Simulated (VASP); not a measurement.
Wanted: the native input for a VASP 6.6.1 run.

| Quantity | Value |
| --- | --- |
| Task | single point |
| Functional | PBE |
| Potentials or basis | VASP PAW PBE potentials, release 64 (Ti_sv, H) |
| Cutoff | 500 eV |
| k mesh | 4 × 4 × 6 |
| Occupations | gaussian, width 0.1 eV |
| Spin | collinear spin |
| Starting moments | [1.0, 1.0, 1.0, 1.0, 0.0] μB |
| Dipole correction | no |
| Further INCAR settings | ALGO = Normal; EDIFF = 1e-06; NBANDS = 36 |

The structure of Ti4H lies in POSCAR:

```
Ti4H
1.0
    6.1490381135      0.0000000000      0.0000000000
    0.0000000000      6.1490381135      0.0000000000
    0.0000000000      0.0000000000      2.5747464137
Ti H
4 1
Direct
    0.7064213163      0.0000000000      0.5000000000
    0.2935786837      0.0000000000      0.5000000000
    0.0000000000      0.7064213163      0.5000000000
    0.0000000000      0.2935786837      0.5000000000
    0.5000000000      0.5000000000      0.5000000000
```

The cell was generated, and may not be a known phase.

The input as run:

INCAR

```
SYSTEM = Ti4H
ALGO = Normal
EDIFF = 1E-6
ENCUT = 500
GGA = PE
GGA_COMPAT = .False.
ISIF = 2
ISMEAR = 0
ISPIN = 2
LASPH = .True.
LCHARG = .True.
LELF = .True.
LMAXMIX = 4
LORBIT = 11
LREAL = .False.
LVHAR = .True.
LWAVE = .False.
MAGMOM = 1 1 1 1 0
NBANDS = 36
NELM = 200
PREC = Accurate
SIGMA = 0.1
```

KPOINTS

```
k-points
0
Gamma
  4 4 6
  0 0 0
```

Potentials or basis: VASP PAW PBE potentials, release 64 (Ti_sv, H).

Run with:

```console
$ cat potpaw_PBE.64/Ti_sv/POTCAR potpaw_PBE.64/H/POTCAR > POTCAR
$ mpirun -np 1 vasp_std > vasp.out
```

Results of the run:

```
Pressure                                              : 0.5 GPa
Largest force                                         : 0.068 eV/Å
Net moment                                            : 2.13 μB per cell
Site moments                                          : Ti +0.46; H -0.11 μB
Valence electrons inside the program's atomic spheres : Ti 10.39; H 0.36
```

Caveat: the k points lie up to 0.41 Å⁻¹ apart.

It took 4 min on 1 thread of Intel Xeon 8481C, with other jobs on the host, peak memory 0.29 GiB.
